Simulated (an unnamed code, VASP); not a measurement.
ZnCu2SnS4 in VASP and in the unnamed code

File POSCAR:

```
ZnCu2SnS4
1.0
   -2.7171000000      2.7171000000      5.4248000000
    2.7171000000     -2.7171000000      5.4248000000
    2.7171000000      2.7171000000     -5.4248000000
Sn Zn Cu S
1 1 2 4
Direct
    0.5000000000      0.5000000000      0.0000000000
    0.2500000000      0.7500000000      0.5000000000
    0.7500000000      0.2500000000      0.5000000000
    0.0000000000      0.0000000000      0.0000000000
    0.6279900000      0.6283900000      0.5128000000
    0.8848100000      0.3720100000      0.0004000000
    0.1155900000      0.1151900000      0.4872000000
    0.3716100000      0.8844100000      0.9996000000
```

File INCAR.step1:

```
  ALGO = Normal
  EDIFF = 1E-4
  ENCUT = 520
  GGA = PE
  ISMEAR = 0
  LASPH = T
  LCHARG = F
  LREAL = F
  LWAVE = T
  NBANDS = 46
  NELM = 60
  PREC = Accurate
  SIGMA = 0.01
```

The input INCAR.step2:

```
  ALGO = Normal
  EDIFF = 1E-6
  ENCUT = 520
  ISIF = 2
  ISMEAR = 0
  ISTART = 1
  LASPH = T
  LCHARG = T
  LELF = T
  LMIXTAU = T
  LREAL = F
  LVHAR = T
  LWAVE = F
  METAGGA = R2SCAN
  NBANDS = 46
  NELM = 60
  PREC = Accurate
  SIGMA = 0.01
```

KPOINTS

```
k-points
0
Gamma
  6 6 6
```

File input.yaml:

```yaml
crystal:
  lattice:
    - [-2.7171, 2.7171, 5.4248]
    - [2.7171, -2.7171, 5.4248]
    - [2.7171, 2.7171, -5.4248]
  atoms:
    - { symbol: Sn, position: [0.5, 0.5, 0.0] }
    - { symbol: Zn, position: [0.25, 0.75, 0.5] }
    - { symbol: Cu, position: [0.75, 0.25, 0.5] }
    - { symbol: Cu, position: [0.0, 0.0, 0.0] }
    - { symbol: S, position: [0.62799, 0.62839, 0.5128] }
    - { symbol: S, position: [0.88481, 0.37201, 0.0004] }
    - { symbol: S, position: [0.11559, 0.11519, 0.4872] }
    - { symbol: S, position: [0.37161, 0.88441, 0.9996] }
kpoints:
  mp_grid: { grid: [6, 6, 6] }
  band_path:
    path:
      - [0.0, 0.0, 0.0]
      - [0.0, 0.0, 0.5]
      - [0.25, 0.25, 0.25]
      - [0.0, 0.5, 0.0]
      - [0.5, 0.5, -0.5]
      - [0.3127167855, 0.6872832145, -0.3127167855]
      - [-0.3127167855, 0.3127167855, 0.3127167855]
      - [-0.125433571, 0.125433571, 0.5]
      - [0.5, 0.5, -0.125433571]
    npoints: 1
hamiltonian:
  xc: r2scan
scf:
  occupations: { method: fixed }
  n_extra_bands: 6
output:
  forces: true
  stress: true
  eigenvalues: true
  write_density: true
  write_potential: true
  elf: true
  volumetric_format: npy
```

Alike in both runs: functional r2SCAN; k mesh 6 × 6 × 6; no spin polarisation.

```csv
,VASP,unnamed code
version,VASP 6.6.1,unnamed code
potentials or method,"VASP PAW PBE potentials, release 64 (Sn_d, Zn, Cu, S)",unnamed-code PAW
plane-wave cutoff (eV),520,500
occupations,"gaussian, width 0.01 eV",fixed
valence electrons in the cell,72,88
task,single point,band structure
```

```csv
,VASP,unnamed code,unnamed code less VASP
gap on the k mesh at the Fermi level (eV),0.63,0.60,-0.024
least direct gap on the mesh (eV),0.63,0.60,-0.024
pressure (GPa),-0.3,-0.3,+0.01
"traceless stress, the component that is largest in VASP (GPa)",-0.07,-0.07,+0.001
rms of the force components (eV/Å),0.177,0.184,+0.0075
```

VASP's potentials were made for PBE, not for r2SCAN. Atom by atom the forces differ by 0.008 eV/Å (rms over components). VASP's potentials hold 72 valence electrons a cell and the unnamed code's 88, so a difference there can come from the potentials and not from the codes.

Run times:

- unnamed code: 31 s of wall time on 2 threads of an AMD EPYC 7R13 (Zen 3), started by `dft run input.yaml --threads 2 --pin off --max-ram 29491MiB --backend cpu --events-out ev --progress --plain --runs-dir out`.

Each run was timed once on a shared host, so it is rough. A time includes anything else that the run computed. The unnamed code was a development build. These times show the scale of the cost.
